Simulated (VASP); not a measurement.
A run of VASP 6.6.1 is set up as follows.

File INCAR:

```
SYSTEM = HfTi4Si
  PREC = Accurate
  ENCUT = 500
  EDIFF = 1E-6
  ISMEAR = -5
  SIGMA = 0.1
  LREAL = .False.
  LASPH = .True.
  NELM = 120
  ALGO = Normal
  ISIF = 2
  LWAVE = .False.
  LCHARG = .False.
  GGA = PE
  NBANDS = 40
  GGA_COMPAT = .False.
```

Contents of KPOINTS:

```
regular mesh
0
Gamma
  10 10 10
  0 0 0
```

POSCAR

```
HfTi4Si
1.0
    0.0000000000      3.7504977340      3.7504977340
    3.7504977340      0.0000000000      3.7504977340
    3.7504977340      3.7504977340      0.0000000000
Hf Ti Si
1 4 1
Direct
    0.0000000000      0.0000000000      0.0000000000
    0.6278873491      0.6278873491      0.1163379527
    0.6278873491      0.1163379527      0.6278873491
    0.1163379527      0.6278873491      0.6278873491
    0.6278873491      0.6278873491      0.6278873491
    0.2500000000      0.2500000000      0.2500000000
```

Potentials or basis: VASP PAW PBE potentials, release 64 (Hf_pv, Ti_sv, Si).

Run with:

```bash
$ cat potpaw_PBE.64/Hf_pv/POTCAR potpaw_PBE.64/Ti_sv/POTCAR potpaw_PBE.64/Si/POTCAR > POTCAR
$ mpirun -np 1 vasp_std > vasp.out
```

**Question.** What does it give for the band gap on the k mesh?

**Answer.** Zero (bands 31 and 32 overlap by 0.44 eV).

**Question.** Estimate the largest force.

**Answer.** 0.014 eV/Å.

Forces in eV/Å, atoms in the order of the input:
```
Hf   0.000  0.000  0.000
Ti  -0.008 -0.008  0.008
Ti  -0.008  0.008 -0.008
Ti   0.008 -0.008 -0.008
Ti   0.008  0.008  0.008
Si   0.000  0.000  0.000
```

Caveat: spin-orbit coupling is left out, which moves the levels of the heavy elements; tetrahedron occupations give inexact forces and stress in metals.

The PBE single point behind this (6 atoms in its input) took 5.1 min (wall time) on one MPI rank of Intel Xeon 8481C. The host was shared with other jobs.
